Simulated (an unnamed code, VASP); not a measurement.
CoO: VASP beside the unnamed code

```xyz
4
Lattice="-2.1334 -2.1334 -4.2667 2.1334 -2.1334 0.0000 -2.1334 -2.1334 0.0000" Properties=species:S:1:pos:R:3 pbc="T T T"
Co    0.0000    0.0000    0.0000
Co    0.0000   -2.1334   -2.1334
O     0.0000   -2.1334    0.0000
O    -2.1334   -2.1334   -2.1334
```

Alike in both runs: task single point; functional PBE; k mesh 5 × 7 × 8; occupations fermi-dirac, width 0.05 eV; collinear spin.

|  | VASP | unnamed code |
| --- | --- | --- |
| version | VASP 6.6.1 | unnamed code |
| potentials or method | VASP PAW PBE potentials, release 64 (Co, O) | PAW, plane waves, scalar-relativistic |
| plane-wave cutoff (eV) | 600 | 420 |
| valence electrons in the cell | 30 | 46 |

The unnamed code gave:

| Quantity | Value |
| --- | --- |
| pressure (GPa) | -2.2 |
| traceless stress, the component that is largest in VASP (GPa) | 0.19 |
| net moment per atom (μB) | 1.47 |
| size of the moment on the site where the two differ most (μB) | 2.50 |

Question: Estimate VASP's values.

Answer: Pressure (GPa): -2.9; traceless stress, the component that is largest in VASP (GPa): 0.22; net moment per atom (μB): 1.45; size of the moment on the site where the two differ most (μB): 2.56.

Site moments also hang on the region over which each program counts them. The functional is the same, so the differences come from potentials, cutoffs and numerics. VASP's potentials hold 30 valence electrons a cell and the unnamed code's 46, so a difference there can come from the potentials and not from the codes.
